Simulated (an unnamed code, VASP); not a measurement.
# One calculation of AlN, two programs

The input INCAR:

```
PREC     = Accurate       # precision mode
ENCUT    = 520            # plane-wave cutoff, eV
EDIFF    = 1E-7           # SCF threshold, eV
ISMEAR   = 0              # smearing method
SIGMA    = 0.05           # smearing width, eV
LREAL    = F              # projectors in reciprocal space
LASPH    = T              # aspherical terms in the spheres
NELM     = 100            # most SCF steps
ALGO     = Normal         # electronic algorithm
ISIF     = 2              # what is computed and relaxed
LWAVE    = F              # write WAVECAR
LCHARG   = T              # write CHGCAR
GGA      = CA             # functional
LELF     = T              # ELF
LVHAR    = T            
NBANDS   = 16             # bands
```

The input KPOINTS:

```
regular mesh
0
Gamma
  9 9 6
```

Contents of POSCAR:

```
AlN
1.0
    3.3030490248      0.0000000000      0.0000000000
   -1.6515245124      2.8605243654      0.0000000000
    0.0000000000      0.0000000000      4.1347231278
Al N
2 2
Direct
    0.3333333333      0.6666666667      0.7718758780
    0.6666666667      0.3333333333      0.2718758780
    0.3333333333      0.6666666667      0.2078607238
    0.6666666667      0.3333333333      0.7078607238
```

Input for the unnamed code:

```yaml
crystal:
  lattice:
    - [3.3030490248, 0.0, 0.0]
    - [-1.6515245124, 2.8605243654, 0.0]
    - [0.0, 0.0, 4.1347231278]
  atoms:
    - { symbol: Al, position: [0.3333333333, 0.6666666667, 0.771875878] }
    - { symbol: Al, position: [0.6666666667, 0.3333333333, 0.271875878] }
    - { symbol: "N", position: [0.3333333333, 0.6666666667, 0.2078607238] }
    - { symbol: "N", position: [0.6666666667, 0.3333333333, 0.7078607238] }
basis:
  ecutwfc: 520.0
kpoints:
  mp_grid: { grid: [9, 9, 6] }
hamiltonian:
  xc: lda
  pseudopotentials: { kind: paw, paw: { folder: soft_1 } }
scf:
  occupations: { method: gaussian, width: 0.05 }
output:
  forces: true
  stress: true
  eigenvalues: true
```

Change from the starting cell: mode 4 frozen in at -0.173 Å, equal normal strain along x, y and z +0.0083.

Alike in both runs: task single point; functional LDA; k mesh 9 × 9 × 6; occupations gaussian, width 0.05 eV; no spin polarisation.

|  | VASP | unnamed code |
| --- | --- | --- |
| version | VASP 6.6.1 | unnamed code |
| potentials or method | VASP PAW LDA potentials, release 64 (Al, N), cutoff 520 eV | scalar-relativistic, plane waves, PAW |
| valence electrons in the cell | 16 | 16 |

```tsv
	VASP	unnamed code	unnamed code less VASP
gap on the k mesh at the Fermi level (eV)	3.73	3.72	-0.005
least direct gap on the mesh (eV)	3.73	3.72	-0.005
pressure (GPa)	2.8	2.1	-0.69
traceless stress, the component that is largest in VASP (GPa)	23.89	23.55	-0.334
rms of the force components (eV/Å)	0.957	0.926	-0.0307
```

LDA's correlation is that of Perdew and Zunger in VASP and of Perdew and Wang (1992) in the unnamed code. Atom by atom the forces differ by 0.031 eV/Å (rms over components).

Cost of the runs:

- unnamed code: 1 s of wall time on 1 thread of an AMD EPYC 9R45 (Zen 5), started by `dft run input.yaml --threads 1 --pin off --max-ram 2048MiB --backend cpu --events-out ev --progress --plain --runs-dir out`.

Each run was timed once on a host shared with other jobs, which can slow it. A run may also have computed things that aren't shown. The unnamed code was a development build.
